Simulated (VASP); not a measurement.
Input of a VASP 6.6.1 run:

INCAR

```
SYSTEM = La
PREC = Accurate ; ENCUT = 520
EDIFF = 1E-7 ; ISMEAR = -1
SIGMA = 0.08 ; LREAL = .False.
LASPH = .True. ; NELM = 100
ALGO = Normal ; ISIF = 2
LWAVE = .False. ; LCHARG = .False.
GGA = PS ; NBANDS = 24
```

File KPOINTS:

```
regular mesh
0
Gamma
  7 7 9
  0 0 0
```

File POSCAR:

```
La
1.0
    5.6119743571      0.0000000000      0.0000000000
   -2.8059871785      4.8601123586      0.0000000000
    0.0000000000      0.0000000000      3.3326419315
La
3
Direct
    0.0000000000      0.0000000000      0.0000000000
    0.3333333333      0.6666666667      0.5000000000
    0.6666666667      0.3333333333      0.5000000000
```

Potentials or basis: VASP PAW PBE potentials, release 64 (La).

Launch:

```bash
$ cat potpaw_PBE.64/La/POTCAR > POTCAR
$ mpirun -np 1 vasp_std > vasp.out
```

Problem. Predict the band gap on the k mesh.

Solution. Zero (an odd number of electrons rules out a gap without spin polarisation).

Problem. What does it give for the pressure?

Solution. 4.1 GPa.

Caveat: the cell stands under pressure; the PAW data sets were made with another functional, which shifts forces and pressure a little; spin-orbit coupling is left out, which moves the levels of the heavy elements.

The PBEsol single point behind this (3 atoms in its input) took 74 s of wall time on one MPI rank of Intel Xeon 8481C. The host was shared with other jobs, which can slow a run.
